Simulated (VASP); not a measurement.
A run of VASP 6.6.1 is set up as follows.

POSCAR

```
SnO2
1.0
    3.0620983350      0.0000000000      0.0000000000
   -1.5310491675      2.6518549470      0.0000000000
    0.0000000000      0.0000000000     28.8864204808
Sn O
1 2
Direct
    0.3333333333      0.6666666667      0.3115650832
    0.6666666667      0.3333333333      0.3533667906
    0.6666666667      0.3333333333      0.2697633758
```

File INCAR.step1:

```
PREC     = Accurate       # precision mode
ENCUT    = 520            # plane-wave cutoff, eV
EDIFF    = 1E-5           # SCF threshold, eV
ISMEAR   = 0              # smearing method
SIGMA    = 0.01           # smearing width, eV
LREAL    = False          # projectors in reciprocal space
LASPH    = True           # aspherical terms in the spheres
NELM     = 100            # most SCF steps
ALGO     = Normal         # electronic algorithm
ISIF     = 2              # what is computed and relaxed
LWAVE    = True           # write WAVECAR
LCHARG   = False          # write CHGCAR
LDIPOL   = True         
IDIPOL   = 3            
DIPOL    = 0.5 0.5 0.312
NBANDS   = 20             # bands
GGA      = PE             # functional
```

INCAR.step2

```
PREC     = Accurate       # precision mode
ENCUT    = 520            # plane-wave cutoff, eV
EDIFF    = 1E-6           # SCF threshold, eV
ISMEAR   = 0              # smearing method
SIGMA    = 0.01           # smearing width, eV
LREAL    = False          # projectors in reciprocal space
LASPH    = True           # aspherical terms in the spheres
NELM     = 100            # most SCF steps
ALGO     = Normal         # electronic algorithm
ISIF     = 2              # what is computed and relaxed
LWAVE    = False          # write WAVECAR
LCHARG   = False          # write CHGCAR
LDIPOL   = True         
IDIPOL   = 3            
DIPOL    = 0.5 0.5 0.312
GGA      = PE             # functional
LHFCALC  = True           # exact exchange
HFSCREEN = 0.2079         # screening, 1/A
PRECFOCK = Normal       
NBANDS   = 20             # bands
ISTART   = 1
```

Contents of KPOINTS:

```
Automatic mesh
0
Gamma
  6 6 1
```

Potentials or basis: VASP PAW PBE potentials, release 64 (Sn_d, O).

Run with:

```bash
$ cat potpaw_PBE.64/Sn_d/POTCAR potpaw_PBE.64/O/POTCAR > POTCAR
$ cp INCAR.step1 INCAR
$ mpirun -np 1 vasp_std > vasp.out
$ cp INCAR.step2 INCAR
$ mpirun -np 1 vasp_std > vasp.out
```

(1) Estimate the largest force.

(2) Estimate the band gap on the k mesh.

## Answers

(1) 0.275 eV/Å.

(2) 1.94 eV (least direct gap 2.69 eV).

Caveat: the PAW data sets were made with another functional, which shifts forces and pressure a little; spin-orbit coupling is left out, which moves the levels of the heavy elements.

Cost: the HSE06 single point behind this (3 atoms in its input) took 40 min of wall time on one MPI rank of Intel Xeon Platinum 8259CL (Skylake/Cascade Lake). The host was shared, so the time is rough.
